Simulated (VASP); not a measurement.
Write the native input for VASP 6.6.1 that does the following.

```yaml
Task: single point
Functional: PBE
Potentials_or_basis: VASP PAW PBE potentials, release 64 (Si, Ge_d)
Cutoff: 500 eV
k_mesh: 4 × 4 × 4
Occupations: gaussian, width 0.01 eV
Spin: no spin polarisation
Dipole_correction: no
Further_INCAR_settings: ALGO = Normal; EDIFF = 1e-06; NBANDS = 31
```

The structure of SiGe3 lies in POSCAR:

```
SiGe3
1.0
    1.9838896584      1.1453992283      6.4671923426
   -1.9838896584      1.1453992283      6.4671923426
    0.0000000000     -2.2907984566      6.4671923426
Si Ge
1 3
Direct
    1.0000856435      0.0000856435      0.0000856435
    0.5000462168      0.5000462168      0.5000462168
    0.3734068926      0.3734068926      0.3734068926
    0.8764612472      0.8764612472      0.8764612472
```

The input as run:

INCAR

```
SYSTEM = SiGe3
ALGO     = Normal         ! electronic algorithm
EDIFF    = 1E-6           ! SCF threshold, eV
ENCUT    = 500            ! plane-wave cutoff, eV
GGA      = PE             ! functional
GGA_COMPAT= .False.      
ISIF     = 2              ! what is computed and relaxed
ISMEAR   = 0              ! smearing method
LASPH    = .True.         ! aspherical terms in the spheres
LCHARG   = .False.        ! write CHGCAR
LREAL    = .False.        ! projectors in reciprocal space
LWAVE    = .False.        ! write WAVECAR
NBANDS   = 31             ! bands
NELM     = 120            ! most SCF steps
PREC     = Accurate       ! precision mode
SIGMA    = 0.01           ! smearing width, eV
```

KPOINTS

```
k-points
0
Gamma
  4 4 4
  0 0 0
```

Potentials or basis: VASP PAW PBE potentials, release 64 (Si, Ge_d).

Run with:

```console
$ cat potpaw_PBE.64/Si/POTCAR potpaw_PBE.64/Ge_d/POTCAR > POTCAR
$ mpirun -np 1 vasp_std > vasp.out
```

It gave:

| Quantity | Value |
| --- | --- |
| Pressure | 2.6 GPa |
| Largest force | 0.076 eV/Å |
| Band gap on the k mesh | 0.38 eV |

Caveat: the k points lie up to 0.46 Å⁻¹ apart.

It took 72 s on 1 thread of Intel Xeon 8481C, on a shared host, peak memory 0.34 GiB.
